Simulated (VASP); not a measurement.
# Bi (Fm-3m) in VASP: single point with LDA

Aim: the single point of Bi with LDA.

Program: VASP 6.6.1. These are calculated values, not measurements. Logs are shortened: lines on timing, memory, paths and dates and some standing lists are left out, and cuts for length are marked.

## (1) The cell of the first run

It takes space group Fm-3m (No. 225, cubic). Conventional cell: a = 7.734 Å, b = 7.734 Å, c = 7.734 Å, α = 90.00°, β = 90.00°, γ = 90.00°. Within 4.4 Å of Bi (site symmetry -43m) lie 10 Bi at 3.35 to 3.87 Å. Bi (site symmetry m-3m) has 8 Bi at 3.35 Å within 4.4 Å.

This isn't the form of Bi at room conditions, which is rhombohedral.

## (2) Single point, LDA

INCAR

```
PREC = Accurate
ENCUT = 500
EDIFF = 1E-6
ISMEAR = 1
SIGMA = 0.15
LREAL = F
LASPH = T
NELM = 120
ALGO = Normal
ISIF = 2
LWAVE = F
LCHARG = F
NBANDS = 30
GGA_COMPAT = F
```

KPOINTS

```
regular mesh
0
Gamma
  5 5 5
```

POSCAR

```
Bi
1.0
    0.0000000000      3.8668200000      3.8668200000
    3.8668200000      0.0000000000      3.8668200000
    3.8668200000      3.8668200000      0.0000000000
Bi
3
Direct
    0.2500000000      0.2500000000      0.2500000000
    0.7500000000      0.7500000000      0.7500000000
    0.5000000000      0.5000000000      0.5000000000
```

Potentials or basis: VASP PAW LDA potentials, release 64 (Bi_d).

On the command line:

```
$ cat potpaw_LDA.64/Bi_d/POTCAR > POTCAR
$ mpirun -np 1 vasp_std > vasp.out
```

OUTCAR:

```text
PREC = Accurate
   ENCUT = 500
   EDIFF = 1E-6
   ISMEAR = 1
   LREAL = F
   LASPH = T
   NELM = 120
   ISIF = 2

 ion  position               nearest neighbor table
   1  0.250  0.250  0.250-   3 3.35   3 3.35   3 3.35   3 3.35   2 3.87   2 3.87   2 3.87   2 3.87
                             2 3.87   2 3.87
   2  0.750  0.750  0.750-   3 3.35   3 3.35   3 3.35   3 3.35   1 3.87   1 3.87   1 3.87   1 3.87
                             1 3.87   1 3.87
   3  0.500  0.500  0.500-   1 3.35   1 3.35   1 3.35   2 3.35   2 3.35   2 3.35   2 3.35   1 3.35

  LATTYP: Found a face centered cubic cell.
 ALAT       =     7.7336400000

  Lattice vectors:

 A1 = (   0.0000000000,   3.8668200000,   3.8668200000)
 A2 = (   3.8668200000,   0.0000000000,   3.8668200000)
 A3 = (   3.8668200000,   3.8668200000,   0.0000000000)

Analysis of symmetry for initial positions (statically):
=====================================================================
 Subroutine PRICEL returns:
 Original cell was already a primitive cell.

 Routine SETGRP: Setting up the symmetry group for a
 face centered cubic supercell.

 Subroutine GETGRP returns: Found 48 space group operations
 (whereof 48 operations were pure point group operations)
 out of a pool of 48 trial point group operations.

The static configuration has the point symmetry O_h .

Analysis of symmetry for dynamics (positions and initial velocities):
=====================================================================
 Subroutine PRICEL returns:
 Original cell was already a primitive cell.

 Routine SETGRP: Setting up the symmetry group for a
 face centered cubic supercell.

 Subroutine GETGRP returns: Found 48 space group operations
 (whereof 48 operations were pure point group operations)
 out of a pool of 48 trial point group operations.

The dynamic configuration has the point symmetry O_h .

 Subroutine INISYM returns: Found 48 space group operations
 (whereof 48 operations are pure point group operations),
 and found     1 'primitive' translations

----------------------------------------------------------------------------------------

                                     Primitive cell

  volume of cell :     115.6357

  direct lattice vectors                    reciprocal lattice vectors
     0.000000000  3.866820000  3.866820000    -0.129305217  0.129305217  0.129305217
     3.866820000  0.000000000  3.866820000     0.129305217 -0.129305217  0.129305217
     3.866820000  3.866820000  0.000000000     0.129305217  0.129305217 -0.129305217

  length of vectors
     5.468509287  5.468509287  5.468509287     0.223963206  0.223963206  0.223963206

  position of ions in fractional coordinates (direct lattice)
     0.250000000  0.250000000  0.250000000
     0.750000000  0.750000000  0.750000000
     0.500000000  0.500000000  0.500000000

  ion indices of the primitive-cell ions
   primitive index   ion index
                 1           1
                 2           2
                 3           3

----------------------------------------------------------------------------------------

 KPOINTS: regular mesh

Automatic generation of k-mesh.
 Grid dimensions read from file:
 generate k-points for:    5    5    5

 Generating k-lattice:

  Cartesian coordinates                     Fractional coordinates (reciprocal lattice)
    -0.025861043  0.025861043  0.025861043     0.200000000  0.000000000  0.000000000
     0.025861043 -0.025861043  0.025861043     0.000000000  0.200000000  0.000000000
     0.025861043  0.025861043 -0.025861043     0.000000000  0.000000000  0.200000000

  Length of vectors
     0.044792641  0.044792641  0.044792641

  Shift w.r.t. Gamma in fractional coordinates (k-lattice)
     0.000000000  0.000000000  0.000000000

 Subroutine IBZKPT returns following result:
 ===========================================

 Found     10 irreducible k-points:

 Following reciprocal coordinates:
            Coordinates               Weight
  0.000000  0.000000  0.000000      1.000000
  0.200000  0.000000  0.000000      8.000000
  0.400000  0.000000  0.000000      8.000000
  0.200000  0.200000  0.000000      6.000000
  0.400000  0.200000  0.000000     24.000000
 -0.400000  0.200000  0.000000     24.000000
 -0.200000  0.200000  0.000000     12.000000
  0.400000  0.400000  0.000000      6.000000
 -0.400000  0.400000  0.000000     12.000000
 -0.400000  0.400000  0.200000     24.000000
   k-points           NKPTS =     10   k-points in BZ     NKDIM =     10   number of bands    NBANDS=     30
   number of dos      NEDOS =    301   number of ions     NIONS =      3
   total plane-waves  NPLWV =  64000
   dimension x,y,z NGX =    40 NGY =   40 NGZ =   40
   dimension x,y,z NGXF=    80 NGYF=   80 NGZF=   80
   ions per type =               3
   NGX,Y,Z   is equivalent  to a cutoff of  12.16, 12.16, 12.16 a.u.
   NGXF,Y,Z  is equivalent  to a cutoff of  24.32, 24.32, 24.32 a.u.
 SYSTEM =  unknown system
   PREC   = accura    normal or accurate (medium, high low for compatibility)
   ISTART =      0    job   : 0-new  1-cont  2-samecut
   ICHARG =      2    charge: 1-file 2-atom 10-const
   ISPIN  =      1    spin polarized calculation?
   LNONCOLLINEAR =      F non collinear calculations
   LSORBIT =      F    spin-orbit coupling
   LASPH  =      T    aspherical Exc in radial PAW
   ENCUT  =  500.0 eV  36.75 Ry    6.06 a.u.   9.97  9.97  9.97*2*pi/ulx,y,z
   NELM   =    120;   NELMIN=  2; NELMDL= -5     # of ELM steps
   EDIFF  = 0.1E-05   stopping-criterion for ELM
   LREAL  =      F    real-space projection
   EDIFFG = 0.1E-04   stopping-criterion for IOM
   NSW    =      0    number of steps for IOM
   IBRION =     -1    ionic relax: 0-MD 1-quasi-New 2-CG
   NFREE  =      0    steps in history (QN), initial steepest desc. (CG)
   ISIF   =      2    stress and relaxation
   ISYM   =      2    0-nonsym 1-usesym 2-fastsym
   POTIM  = 0.5000    time-step for ionic-motion
   TEBEG  =    0.0;   TEEND  =   0.0 temperature during run
   PSTRESS=    0.0 pullay stress
   NELECT =      45.0000    total number of electrons
   NUPDOWN=      -1.0000    fix difference up-down
   EMIN   =  10.00;   EMAX   =-10.00  energy-range for DOS
   EFERMI =   0.00;   METHOD = LEGACY
   ISMEAR =     1;   SIGMA  =   0.15  broadening in eV -4-tet -1-fermi 0-gaus
   EFERMI_NEDOS =   21; number of points for ismear=-14 and -15
   IALGO  =     38    algorithm
   IMIX   =      4    mixing-type and parameters
     AMIX     =   0.40;   BMIX     =  1.00
     AMIX_MAG =   1.60;   BMIX_MAG =  1.00
  volume/ion in A,a.u.               =      38.55       260.12
  Fermi-wavevector in a.u.,A,eV,Ry     =   1.195221  2.258641 19.436662  1.428554
  Thomas-Fermi vector in A             =   2.331192
   LORBIT       =      0    0 simple, 1 ext, 2 COOP (PROOUT), +10 PAW based schemes
   GGA     = CA    functional components
   LHFCALC =     F    Hartree Fock is set to
   AEXX    =    0.0000 exact exchange contribution
   IVDW    =     0    specifies the selected vdW correction
   LEPSILON=     F    determine dielectric tensor
   LRPA    =     F    only Hartree local field effects (RPA)
 non-spin polarized calculation
 Methfessel and Paxton  Order N= 1 SIGMA  =   0.15
  energy-cutoff  :      500.00
  volume of cell :      115.64
 maximum number of plane-waves:      2946
   NGX = 19   NGY = 19   NGZ = 19

 number of electron      45.0000009 magnetization

 Free energy of the ion-electron system (eV)
  ---------------------------------------------------
  ext. energy  EPLUGINS =         0.00000000
  ---------------------------------------------------
  free energy    TOTEN  =       -12.77245475 eV

  energy without entropy =      -12.78183750  energy(sigma->0) =      -12.77558233

 E-fermi :   5.2604     XC(G=0):  -9.3574

 val. band max:        5.1034348913   @ k =  -0.2000   0.2000   0.0000
 cond. band min:       5.3409421026   @ k =   0.2000   0.0000   0.0000
 fundamental gap:      0.2375072113
 Fermi energy:         5.2604277749

 k-point     1 :       0.0000    0.0000    0.0000
  band No.  band energies     occupation
      1     -17.6494      2.00000
      2     -17.6494      2.00000
      3     -17.6494      2.00000
      4     -17.6281      2.00000
      5     -17.6281      2.00000
      6     -17.5027      2.00000
[... 22 lines left out ...]
     29      10.1910      0.00000
     30      10.1910      0.00000

 k-point     2 :       0.2000    0.0000    0.0000
  band No.  band energies     occupation
      1     -17.6553      2.00000
      2     -17.6553      2.00000
      3     -17.6487      2.00000
      4     -17.6205      2.00000
      5     -17.6205      2.00000
      6     -17.4983      2.00000
[... 22 lines left out ...]
     29      11.1908      0.00000
     30      11.1908      0.00000

 k-point     3 :       0.4000    0.0000    0.0000
  band No.  band energies     occupation
      1     -17.6645      2.00000
      2     -17.6645      2.00000
      3     -17.6427      2.00000
      4     -17.6065      2.00000
      5     -17.6065      2.00000
      6     -17.4892      2.00000
[... 22 lines left out ...]
     29      11.7101      0.00000
     30      11.7101      0.00000

 k-point     4 :       0.2000    0.2000    0.0000
  band No.  band energies     occupation
      1     -17.6598      2.00000
      2     -17.6598      2.00000
      3     -17.6410      2.00000
      4     -17.6194      2.00000
      5     -17.6179      2.00000
      6     -17.5040      2.00000
[... 22 lines left out ...]
     29      10.6461      0.00000
     30      12.1681      0.00000

 k-point     5 :       0.4000    0.2000    0.0000
  band No.  band energies     occupation
      1     -17.6670      2.00000
      2     -17.6632      2.00000
      3     -17.6402      2.00000
      4     -17.6102      2.00000
      5     -17.6055      2.00000
      6     -17.4967      2.00000
[... 22 lines left out ...]
     29      11.4641      0.00000
     30      12.3309      0.00000

 k-point     6 :      -0.4000    0.2000    0.0000
  band No.  band energies     occupation
      1     -17.6672      2.00000
      2     -17.6605      2.00000
      3     -17.6470      2.00000
      4     -17.6040      2.00000
      5     -17.6018      2.00000
      6     -17.4941      2.00000
[... 22 lines left out ...]
     29      12.1700      0.00000
     30      12.6309      0.00000

 k-point     7 :      -0.2000    0.2000    0.0000
  band No.  band energies     occupation
      1     -17.6614      2.00000
      2     -17.6597      2.00000
      3     -17.6476      2.00000
      4     -17.6117      2.00000
      5     -17.6112      2.00000
      6     -17.4964      2.00000
[... 22 lines left out ...]
     29      11.2361      0.00000
     30      12.8298      0.00000

 k-point     8 :       0.4000    0.4000    0.0000
  band No.  band energies     occupation
      1     -17.6714      2.00000
      2     -17.6714      2.00000
      3     -17.6273      2.00000
      4     -17.6106      2.00000
      5     -17.5969      2.00000
      6     -17.5112      2.00000
[... 22 lines left out ...]
     29      11.4360      0.00000
     30      12.7798      0.00000

 k-point     9 :      -0.4000    0.4000    0.0000
  band No.  band energies     occupation
      1     -17.6716      2.00000
      2     -17.6662      2.00000
      3     -17.6364      2.00000
      4     -17.6070      2.00000
      5     -17.5947      2.00000
      6     -17.5078      2.00000
[... 22 lines left out ...]
     29      12.5480      0.00000
     30      12.6499      0.00000

 k-point    10 :      -0.4000    0.4000    0.2000
  band No.  band energies     occupation
      1     -17.6699      2.00000
      2     -17.6600      2.00000
      3     -17.6451      2.00000
      4     -17.6057      2.00000
      5     -17.5985      2.00000
      6     -17.5009      2.00000
[... 22 lines left out ...]
     29      12.0080      0.00000
     30      12.6429      0.00000

------------------------ aborting loop because EDIFF is reached ----------------------------------------

  FORCE on cell =-STRESS in cart. coord.  units (eV):
  Direction    XX          YY          ZZ          XY          YZ          ZX
  --------------------------------------------------------------------------------------
  -------------------------------------------------------------------------------------
  Total       -2.7424270     -2.7424270     -2.7424270      0.0000000      0.0000000      0.0000000
  in kB      -37.9973928    -37.9973928    -37.9973928      0.0000000      0.0000000      0.0000000
  external PRESSURE =     -37.9973928 kB  Pullay stress =       0.0000000 kB

 VOLUME and BASIS-vectors are now :
 -----------------------------------------------------------------------------
  energy-cutoff  :      500.00
  volume of cell :      115.64
      direct lattice vectors                 reciprocal lattice vectors
     0.000000000  3.866820000  3.866820000    -0.129305217  0.129305217  0.129305217
     3.866820000  0.000000000  3.866820000     0.129305217 -0.129305217  0.129305217
     3.866820000  3.866820000  0.000000000     0.129305217  0.129305217 -0.129305217

 POSITION                                       TOTAL-FORCE (eV/Angst)
 -----------------------------------------------------------------------------------
      1.93341      1.93341      1.93341        -0.000000     -0.000000     -0.000000
      5.80023      5.80023      5.80023         0.000000      0.000000      0.000000
      3.86682      3.86682      3.86682         0.000000      0.000000     -0.000000
 -----------------------------------------------------------------------------------
    total drift:                               -0.000000     -0.000000      0.000000

  FREE ENERGIE OF THE ION-ELECTRON SYSTEM (eV)
  ---------------------------------------------------
  free  energy   TOTEN  =       -12.7724547509 eV

  energy  without entropy=      -12.7818374977  energy(sigma->0) =      -12.77558233
```

It took 40 s on 1 thread of Intel Xeon 8259CL, shared host; peak memory 0.19 GiB.

What came out:

```
Free energy            : -12.7725 eV
Pressure               : -3.8 GPa
Band gap on the k mesh : zero (an odd number of electrons rules out a gap without spin polarisation)
```

Caveat: the cell stands under tension; spin-orbit coupling is left out, which moves the levels of the heavy elements.

The gap in the log of VASP goes by the Fermi energy; the results here count the filled bands.